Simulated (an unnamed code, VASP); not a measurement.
This is a calculation of GaN for VASP 6.6.1.

Contents of POSCAR:

```
GaN
1.0
    0.0000000000      2.2535006075      2.2535006075
    2.2535006075      0.0000000000      2.2535006075
    2.2535006075      2.2535006075      0.0000000000
Ga N
1 1
Direct
    0.0000000000      0.0000000000      0.0000000000
    0.2500000000      0.2500000000      0.2500000000
```

INCAR.step1

```
SYSTEM = GaN
ALGO     = Normal         ! electronic algorithm
EDIFF    = 1E-5           ! SCF threshold, eV
ENCUT    = 1080           ! plane-wave cutoff, eV
GGA      = PE             ! functional
GGA_COMPAT= .FALSE.      
ISIF     = 2              ! what is computed and relaxed
ISMEAR   = -1             ! smearing method
LASPH    = .TRUE.         ! aspherical terms in the spheres
LCHARG   = .FALSE.        ! write CHGCAR
LREAL    = .FALSE.        ! projectors in reciprocal space
LWAVE    = .TRUE.         ! write WAVECAR
NBANDS   = 16             ! bands
NELM     = 120            ! most SCF steps
PREC     = Accurate       ! precision mode
SIGMA    = 0.05           ! smearing width, eV
```

The input INCAR.step2:

```
SYSTEM = GaN
AEXX     = 0.1            ! exact-exchange fraction
ALGO     = Normal         ! electronic algorithm
EDIFF    = 1E-6           ! SCF threshold, eV
ENCUT    = 1080           ! plane-wave cutoff, eV
GGA_COMPAT= .FALSE.      
ISIF     = 2              ! what is computed and relaxed
ISMEAR   = -1             ! smearing method
ISTART   = 1            
LASPH    = .TRUE.         ! aspherical terms in the spheres
LCHARG   = .FALSE.        ! write CHGCAR
LHFCALC  = .TRUE.         ! exact exchange
LMIXTAU  = .TRUE.       
LREAL    = .FALSE.        ! projectors in reciprocal space
LWAVE    = .FALSE.        ! write WAVECAR
METAGGA  = R2SCAN         ! meta-GGA
NBANDS   = 16             ! bands
NELM     = 120            ! most SCF steps
PREC     = Accurate       ! precision mode
PRECFOCK = Normal       
SIGMA    = 0.05           ! smearing width, eV
```

File KPOINTS:

```
k-points
0
G
  5 5 5
  0 0 0
```

Potentials or basis: VASP PAW PBE potentials, release 64 (Ga_d, N_h).

Command:

```console
$ cat potpaw_PBE.64/Ga_d/POTCAR potpaw_PBE.64/N_h/POTCAR > POTCAR
$ cp INCAR.step1 INCAR
$ mpirun -np 1 vasp_std > vasp.out
$ cp INCAR.step2 INCAR
$ mpirun -np 1 vasp_std > vasp.out
```

Q: Translate it to the unnamed code. Potentials there: unnamed-code PAW.

A: As run (the cutoff follows the program's own potentials):

input.yaml

```yaml
crystal:
  lattice:
    - [0.0, 2.2535006075, 2.2535006075]
    - [2.2535006075, 0.0, 2.2535006075]
    - [2.2535006075, 2.2535006075, 0.0]
  atoms:
    - { symbol: Ga, position: [0.0, 0.0, 0.0] }
    - { symbol: "N", position: [0.25, 0.25, 0.25] }
hamiltonian:
  xc: r2scanh
  pseudopotentials: { kind: paw }
kpoints:
  mp_grid: { grid: [5, 5, 5] }
scf:
  occupations: { method: fermi_dirac, width: 0.05 }
output:
  forces: true
  stress: true
  eigenvalues: true
```

Potentials or basis: unnamed-code PAW.

Launch:

```bash
$ dft run input.yaml --threads 2 --pin off --max-ram 5632MiB --backend cpu --events-out ev --progress --plain --runs-dir out
```

Both were run:

|  | VASP | unnamed code | unnamed code less VASP |
| --- | --- | --- | --- |
| gap on the k mesh at the Fermi level (eV) | 2.86 | 2.85 | -0.009 |
| least direct gap on the mesh (eV) | 2.86 | 2.85 | -0.009 |

VASP's potentials were made for PBE, not for r2SCANh. With one functional, cell and mesh, what is left measures potentials, basis and numerics.

The k mesh is coarse, so the values compare programs but aren't converged. Noted on the unnamed code's run: odd divisions of the mesh miss points on the zone boundary, where band edges often lie, so the gap on the mesh can be too wide.

Run times:

|  | VASP | unnamed code |
| --- | --- | --- |
| wall time | not given | 9.3 s |
| run on | 1 core | 2 threads |
| processor | AMD EPYC 7R43 (Zen 3) | Arm Neoverse V1 |
| launch command | `mpirun -np 1 vasp_std > vasp.out` | `dft run input.yaml --threads 2 --pin off --max-ram 5632MiB --backend cpu --events-out ev --progress --plain --runs-dir out` |

Each run was timed once on a host shared with other jobs, which can slow it. A run may also have computed things that aren't shown. The unnamed code was a development build. These times show the scale of the cost.
